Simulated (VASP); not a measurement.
# SnO in VASP: a series of runs

The runs below take SnO through single point, with PBE+D3(BJ).

Everything below comes from runs of VASP 6.6.1. Logs are shortened: lines on timing, memory, paths and dates and some standing lists are left out, and cuts for length are marked.

## Step 1: The cell of the first run

The cell holds a slab with vacuum, 4 atoms: a = 3.169 Å, b = 3.169 Å, c = 19.377 Å, α = 90.00°, β = 90.00°, γ = 90.00°.

## Step 2: Single point, PBE+D3(BJ)

Input file INCAR:

```
SYSTEM = SnO
PREC = Accurate
ENCUT = 520
EDIFF = 1E-6
ISMEAR = 0
SIGMA = 0.05
LREAL = .FALSE.
LASPH = .TRUE.
NELM = 120
ALGO = Normal
ISIF = 2
LWAVE = .FALSE.
LCHARG = .TRUE.
LDIPOL = .TRUE.
IDIPOL = 3
DIPOL = 0.5 0.5 0.500
GGA = PE
IVDW = 12
LELF = .TRUE.
LVHAR = .TRUE.
LVACPOTAV = .TRUE.
NBANDS = 28
GGA_COMPAT = .FALSE.
NELMDL = -8
```

Input file KPOINTS:

```
Automatic mesh
0
G
  10 10 1
  0 0 0
```

Input file POSCAR:

```
SnO
1.0
    3.1688000000      0.0000000000      0.0000000000
    0.0000000000      3.1688000000      0.0000000000
    0.0000000000      0.0000000000     19.3765998815
Sn O
2 2
Direct
    0.0000000000      0.0000000000      0.5000000000
    0.5000000000      0.5000000000      0.5000000000
    0.0000000000      0.5000000000      0.5613265458
    0.5000000000      0.0000000000      0.4386734542
```

Potentials or basis: VASP PAW PBE potentials, release 64 (Sn_d, O).

Launch:

```
$ cat potpaw_PBE.64/Sn_d/POTCAR potpaw_PBE.64/O/POTCAR > POTCAR
$ mpirun -np 1 vasp_std > vasp.out
```

OUTCAR:

```text
SYSTEM = SnO
   PREC = Accurate
   ENCUT = 520
   EDIFF = 1E-6
   ISMEAR = 0
   LREAL = .FALSE.
   LASPH = .TRUE.
   NELM = 120
   ISIF = 2
   GGA = PE
   IVDW = 12
   NELMDL = -8
 IVDW          = 12

 ion  position               nearest neighbor table
   1  0.000  0.000  0.500-   3 1.98   4 1.98   3 1.98   4 1.98   2 2.24   2 2.24   2 2.24   2 2.24

   2  0.500  0.500  0.500-   3 1.98   4 1.98   4 1.98   3 1.98   1 2.24   1 2.24   1 2.24   1 2.24

   3  0.000  0.500  0.561-   1 1.98   2 1.98   1 1.98   2 1.98
   4  0.500  0.000  0.439-   1 1.98   2 1.98   2 1.98   1 1.98

  LATTYP: Found a simple tetragonal cell.
 ALAT       =     3.1688000000
 C/A-ratio  =     6.1148068296

  Lattice vectors:

 A1 = (   3.1688000000,   0.0000000000,   0.0000000000)
 A2 = (   0.0000000000,   3.1688000000,   0.0000000000)
 A3 = (   0.0000000000,   0.0000000000,  19.3765998815)

Analysis of symmetry for initial positions (statically):
=====================================================================
 Subroutine PRICEL returns:
 Original cell was already a primitive cell.

 Routine SETGRP: Setting up the symmetry group for a
 simple tetragonal supercell.

 Subroutine GETGRP returns: Found 16 space group operations
 (whereof  8 operations were pure point group operations)
 out of a pool of 16 trial point group operations.

The static configuration has the point symmetry D_2d.
 The point group associated with its full space group is D_4h.

Analysis of symmetry for dynamics (positions and initial velocities):
=====================================================================
 Subroutine PRICEL returns:
 Original cell was already a primitive cell.

 Routine SETGRP: Setting up the symmetry group for a
 simple tetragonal supercell.

 Subroutine GETGRP returns: Found 16 space group operations
 (whereof  8 operations were pure point group operations)
 out of a pool of 16 trial point group operations.

The dynamic configuration has the point symmetry D_2d.
 The point group associated with its full space group is D_4h.

 Subroutine INISYM returns: Found 16 space group operations
 (whereof  8 operations are pure point group operations),
 and found     1 'primitive' translations

----------------------------------------------------------------------------------------

                                     Primitive cell

  volume of cell :     194.5661

  direct lattice vectors                    reciprocal lattice vectors
     3.168800000  0.000000000  0.000000000     0.315576875  0.000000000  0.000000000
     0.000000000  3.168800000  0.000000000     0.000000000  0.315576875  0.000000000
     0.000000000  0.000000000 19.376599881     0.000000000  0.000000000  0.051608642

  length of vectors
     3.168800000  3.168800000 19.376599881     0.315576875  0.315576875  0.051608642

  position of ions in fractional coordinates (direct lattice)
     0.000000000  0.000000000  0.500000000
     0.500000000  0.500000000  0.500000000
     0.000000000  0.500000000  0.561326546
     0.500000000  0.000000000  0.438673454

  ion indices of the primitive-cell ions
   primitive index   ion index
                 1           1
                 2           2
                 3           3
                 4           4

----------------------------------------------------------------------------------------

 KPOINTS: Automatic mesh

Automatic generation of k-mesh.
 Grid dimensions read from file:
 generate k-points for:   10   10    1

 Generating k-lattice:

  Cartesian coordinates                     Fractional coordinates (reciprocal lattice)
     0.031557687  0.000000000  0.000000000     0.100000000  0.000000000  0.000000000
     0.000000000  0.031557687  0.000000000     0.000000000  0.100000000  0.000000000
     0.000000000  0.000000000  0.051608642     0.000000000  0.000000000  1.000000000

  Length of vectors
     0.031557687  0.031557687  0.051608642

  Shift w.r.t. Gamma in fractional coordinates (k-lattice)
     0.000000000  0.000000000  0.000000000

 Subroutine IBZKPT returns following result:
 ===========================================

 Found     21 irreducible k-points:

 Following reciprocal coordinates:
            Coordinates               Weight
  0.000000  0.000000  0.000000      1.000000
  0.100000  0.000000  0.000000      4.000000
  0.200000  0.000000  0.000000      4.000000
  0.300000  0.000000  0.000000      4.000000
  0.400000  0.000000  0.000000      4.000000
  0.500000  0.000000  0.000000      2.000000
[... 13 lines left out ...]
  0.500000  0.400000  0.000000      4.000000
  0.500000  0.500000  0.000000      1.000000
   k-points           NKPTS =     21   k-points in BZ     NKDIM =     21   number of bands    NBANDS=     28
   number of dos      NEDOS =    301   number of ions     NIONS =      4
   total plane-waves  NPLWV =  82944
   dimension x,y,z NGX =    24 NGY =   24 NGZ =  144
   dimension x,y,z NGXF=    48 NGYF=   48 NGZF=  288
   ions per type =               2   2
   NGX,Y,Z   is equivalent  to a cutoff of  12.59, 12.59, 12.35 a.u.
   NGXF,Y,Z  is equivalent  to a cutoff of  25.18, 25.18, 24.71 a.u.
 SYSTEM =  SnO
   PREC   = accura    normal or accurate (medium, high low for compatibility)
   ISTART =      0    job   : 0-new  1-cont  2-samecut
   ICHARG =      2    charge: 1-file 2-atom 10-const
   ISPIN  =      1    spin polarized calculation?
   LNONCOLLINEAR =      F non collinear calculations
   LSORBIT =      F    spin-orbit coupling
   LASPH  =      T    aspherical Exc in radial PAW
   ENCUT  =  520.0 eV  38.22 Ry    6.18 a.u.   5.89  5.89 36.03*2*pi/ulx,y,z
   NELM   =    120;   NELMIN=  2; NELMDL= -8     # of ELM steps
   EDIFF  = 0.1E-05   stopping-criterion for ELM
   LREAL  =      F    real-space projection
   EDIFFG = 0.1E-04   stopping-criterion for IOM
   NSW    =      0    number of steps for IOM
   IBRION =     -1    ionic relax: 0-MD 1-quasi-New 2-CG
   NFREE  =      0    steps in history (QN), initial steepest desc. (CG)
   ISIF   =      2    stress and relaxation
   ISYM   =      2    0-nonsym 1-usesym 2-fastsym
   POTIM  = 0.5000    time-step for ionic-motion
   TEBEG  =    0.0;   TEEND  =   0.0 temperature during run
   PSTRESS=    0.0 pullay stress
   NELECT =      40.0000    total number of electrons
   NUPDOWN=      -1.0000    fix difference up-down
   EMIN   =  10.00;   EMAX   =-10.00  energy-range for DOS
   EFERMI =   0.00;   METHOD = LEGACY
   ISMEAR =     0;   SIGMA  =   0.05  broadening in eV -4-tet -1-fermi 0-gaus
   EFERMI_NEDOS =   21; number of points for ismear=-14 and -15
   IALGO  =     38    algorithm
   IMIX   =      4    mixing-type and parameters
     AMIX     =   0.40;   BMIX     =  1.00
     AMIX_MAG =   1.60;   BMIX_MAG =  1.00
  volume/ion in A,a.u.               =      48.64       328.25
  Fermi-wavevector in a.u.,A,eV,Ry     =   0.966212  1.825876 12.701931  0.933566
  Thomas-Fermi vector in A             =   2.095994
   LORBIT       =      0    0 simple, 1 ext, 2 COOP (PROOUT), +10 PAW based schemes
   GGA     = PE    functional components
   LHFCALC =     F    Hartree Fock is set to
   AEXX    =    0.0000 exact exchange contribution
   IVDW    =    12    specifies the selected vdW correction
   LEPSILON=     F    determine dielectric tensor
   LRPA    =     F    only Hartree local field effects (RPA)
 non-spin polarized calculation
 Gauss-broadening in eV      SIGMA  =   0.05
  energy-cutoff  :      520.00
  volume of cell :      194.57
 maximum number of plane-waves:      5304
 NGX is ok and might be reduce to    24
   NGX = 11   NGY = 11   NGZ = 73

 number of electron      40.0000019 magnetization

 dipolmoment           0.000000      0.000000      0.000000 electrons x Angstroem

 Free energy of the ion-electron system (eV)
  ---------------------------------------------------
  ext. energy  EPLUGINS =         0.00000000
  ---------------------------------------------------
  free energy    TOTEN  =        -1.31373233 eV

  energy without entropy =       -1.31365556  energy(sigma->0) =       -1.31369394

 E-fermi :   0.0991     XC(G=0):  -3.4176

 val. band max:        0.0071264475   @ k =   0.2000   0.2000   0.0000
 cond. band min:       0.1909987807   @ k =   0.3000   0.0000   0.0000
 fundamental gap:      0.1838723332
 Fermi energy:         0.0990626111

 k-point     1 :       0.0000    0.0000    0.0000
  band No.  band energies     occupation
      1     -27.8822      2.00000
      2     -27.5882      2.00000
      3     -26.6314      2.00000
      4     -25.4092      2.00000
      5     -25.4092      2.00000
      6     -24.0779      2.00000
[... 20 lines left out ...]
     27       5.4476      0.00000
     28       6.1914      0.00000

 k-point     2 :       0.1000    0.0000    0.0000
  band No.  band energies     occupation
      1     -27.7940      2.00000
      2     -27.4953      2.00000
      3     -26.5569      2.00000
      4     -25.4470      2.00000
      5     -25.3741      2.00000
      6     -24.0534      2.00000
[... 20 lines left out ...]
     27       5.6384      0.00000
     28       6.0980      0.00000

 k-point     3 :       0.2000    0.0000    0.0000
  band No.  band energies     occupation
      1     -27.5421      2.00000
      2     -27.2202      2.00000
      3     -26.3805      2.00000
      4     -25.4786      2.00000
      5     -25.2717      2.00000
      6     -24.3588      2.00000
[... 20 lines left out ...]
     27       5.7127      0.00000
     28       6.4450      0.00000

 k-point     4 :       0.3000    0.0000    0.0000
  band No.  band energies     occupation
      1     -27.1668      2.00000
      2     -26.7739      2.00000
      3     -26.2409      2.00000
      4     -25.3585      2.00000
      5     -25.1108      2.00000
      6     -24.6735      2.00000
[... 485 lines left out ...]
     27       8.6545      0.00000
     28       9.1047      0.00000

 k-point    20 :       0.5000    0.4000    0.0000
  band No.  band energies     occupation
      1     -26.7346      2.00000
      2     -26.7346      2.00000
      3     -26.5269      2.00000
      4     -26.5269      2.00000
      5     -24.8514      2.00000
      6     -24.8514      2.00000
[... 20 lines left out ...]
     27       9.2628      0.00000
     28       9.2628      0.00000

 k-point    21 :       0.5000    0.5000    0.0000
  band No.  band energies     occupation
      1     -26.7659      2.00000
      2     -26.7659      2.00000
      3     -26.6039      2.00000
      4     -26.6039      2.00000
      5     -24.8011      2.00000
      6     -24.8011      2.00000
[... 20 lines left out ...]
     27       9.5369      0.00000
     28       9.5369      0.00000

------------------------ aborting loop because EDIFF is reached ----------------------------------------

 Edisp (eV)   -0.85741

 E8    (eV) :    -0.3944

  FORCE on cell =-STRESS in cart. coord.  units (eV):
  Direction    XX          YY          ZZ          XY          YZ          ZX
  --------------------------------------------------------------------------------------
  -------------------------------------------------------------------------------------
  Total      70.17588    70.17588    26.69677     0.00000     0.00000    -0.00000
  in kB     577.87146   577.87146   219.83765     0.00000     0.00000    -0.00000
  external pressure =      458.53 kB  Pullay stress =        0.00 kB

 VOLUME and BASIS-vectors are now :
 -----------------------------------------------------------------------------
  energy-cutoff  :      520.00
  volume of cell :      194.57
      direct lattice vectors                 reciprocal lattice vectors
     3.168800000  0.000000000  0.000000000     0.315576875  0.000000000  0.000000000
     0.000000000  3.168800000  0.000000000     0.000000000  0.315576875  0.000000000
     0.000000000  0.000000000 19.376599881     0.000000000  0.000000000  0.051608642

 POSITION                                       TOTAL-FORCE (eV/Angst)
 -----------------------------------------------------------------------------------
      0.00000      0.00000      9.68830        -0.000000      0.000000      0.000000
      1.58440      1.58440      9.68830        -0.000000      0.000000      0.000000
      0.00000      1.58440     10.87660        -0.000000      0.000000     11.274098
      1.58440      0.00000      8.50000         0.000000      0.000000    -11.274098
 -----------------------------------------------------------------------------------
    total drift:                                0.000000      0.000000     -0.000000

  FREE ENERGIE OF THE ION-ELECTRON SYSTEM (eV)
  ---------------------------------------------------
  free  energy   TOTEN  =        -2.1711399511 eV

  energy  without entropy=       -2.1710631836  energy(sigma->0) =       -2.17110157

 vacuum level on the upper side and lower side of the slab         4.248         4.248
```

Run time: 4.2 min. Hardware: 1 thread of Intel Xeon 8259CL, shared host; peak memory 0.32 GiB.

Results:

```
Free energy                : -2.1711 eV
Largest force              : 11.274 eV/Å
Band gap on the k mesh     : 0.18 eV (least direct gap 0.71 eV)
Dispersion energy per atom : -0.214 eV
```

Forces on the atoms (eV/Å):
```
Sn    0.000   0.000   0.000
Sn    0.000   0.000   0.000
O     0.000   0.000  11.274
O     0.000   0.000 -11.274
```

Levels at points of the mesh, in eV from the valence-band top:
```tsv
k point	band 17	band 18	band 19	band 20	band 21	band 22	band 23	band 24
(0.00, 0.00, 0.00)	-5.94	-5.91	-4.42	-2.34	2.18	2.18	3.26	3.71
(0.50, 0.00, 0.00)	-6.69	-6.69	-1.79	-1.79	2.03	2.03	5.46	5.46
(0.50, 0.50, 0.00)	-8.78	-8.78	-1.40	-1.40	1.43	1.43	7.34	7.34
```

Caveat: semilocal functionals underestimate gaps, and a narrow one can read as zero; spin-orbit coupling is left out, which moves the levels of the heavy elements.

## Step 3: Single point, PBE+D3(BJ)

This run uses another cell than the first one.

Input file INCAR:

```
ALGO = Normal
DIPOL = 0.5 0.5 0.500
EDIFF = 1E-6
ENCUT = 520
GGA = PE
GGA_COMPAT = F
IDIPOL = 3
ISIF = 2
ISMEAR = 0
IVDW = 12
LASPH = T
LCHARG = F
LDIPOL = T
LREAL = F
LWAVE = F
NBANDS = 28
NELM = 120
NELMDL = -8
PREC = Accurate
SIGMA = 0.05
```

Input file KPOINTS:

```
k-points
0
Gamma
  10 10 1
```

Input file POSCAR:

```
SnO
1.0
    4.7236938730      0.0000000000      0.0000000000
    0.0000000000      4.7236938730      0.0000000000
    0.0000000000      0.0000000000     19.3765998815
Sn O
2 2
Direct
    0.0000000000      0.0000000000      0.5000001321
    0.5000000000      0.5000000000      0.5000001321
    0.0000000000      0.5000000000      0.5183992911
    0.5000000000      0.0000000000      0.4816004448
```

Potentials or basis: VASP PAW PBE potentials, release 64 (Sn_d, O).

Launch:

```
$ cat potpaw_PBE.64/Sn_d/POTCAR potpaw_PBE.64/O/POTCAR > POTCAR
$ mpirun -np 1 vasp_std > vasp.out
```

Wall time 11 min (1 thread of Intel Xeon 8259CL, shared host); peak memory 0.54 GiB.

The run converged. Its results:

| Property | Result |
| --- | --- |
| Free energy | -20.3341 eV |
| Largest force | 0.010 eV/Å |
| Band gap on the k mesh | 0.06 eV (least direct gap 0.31 eV) |
| Dispersion energy per atom | -0.096 eV |

Forces on the atoms (eV/Å):
```
Sn   0.000  0.000  0.000
Sn   0.000  0.000  0.000
O    0.000  0.000  0.010
O    0.000  0.000 -0.010
```

Levels at points of the mesh, in eV from the valence-band top:
| k point | band 18 | band 19 | band 20 | band 21 | band 22 | band 23 |
| --- | --- | --- | --- | --- | --- | --- |
| (0.00, 0.00, 0.00) | -4.25 | -4.25 | -3.02 | 0.43 | 1.80 | 2.40 |
| (0.50, 0.00, 0.00) | -3.65 | -1.52 | -1.52 | 0.66 | 0.66 | 2.88 |
| (0.50, 0.50, 0.00) | -3.56 | 0.00 | 0.00 | 0.31 | 0.31 | 0.43 |

Caveat: semilocal functionals underestimate gaps, and a narrow one can read as zero; spin-orbit coupling is left out, which moves the levels of the heavy elements.
